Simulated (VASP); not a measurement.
Write the native input for VASP 6.6.1 that does the following.

```
Task                   : single point
Functional             : LDA
Potentials or basis    : VASP PAW LDA potentials, release 64 (Al)
Cutoff                 : 500 eV
k mesh                 : 19 × 19 × 19
Occupations            : fermi-dirac, width 0.05 eV
Spin                   : no spin polarisation
Dipole correction      : no
Further INCAR settings : ALGO = Normal; EDIFF = 1e-06; NBANDS = 8
```

The structure of Al lies in POSCAR:

```
Al
1.0
   -1.6176214535      1.6176214535      1.6176214535
    1.6176214535     -1.6176214535      1.6176214535
    1.6176214535      1.6176214535     -1.6176214535
Al
1
Direct
    0.0000000000      0.0000000000      0.0000000000
```

This isn't the form of Al at room conditions, which is fcc.

The input as run:

INCAR

```
PREC = Accurate ; ENCUT = 500
EDIFF = 1E-6 ; ISMEAR = -1
SIGMA = 0.05 ; LREAL = F
LASPH = T ; NELM = 120
ALGO = Normal ; ISIF = 2
LWAVE = F ; LCHARG = F
NBANDS = 8 ; GGA_COMPAT = F
```

KPOINTS

```
regular mesh
0
Gamma
  19 19 19
```

Potentials or basis: VASP PAW LDA potentials, release 64 (Al).

Launch:

```sh
$ cat potpaw_LDA.64/Al/POTCAR > POTCAR
$ mpirun -np 1 vasp_std > vasp.out
```

It gave:

```
Pressure               : -2.9 GPa
Band gap on the k mesh : zero (an odd number of electrons rules out a gap without spin polarisation)
```

Run time: 18 s on 1 thread of Intel Xeon 8259CL, on a shared host, peak memory 0.13 GiB.
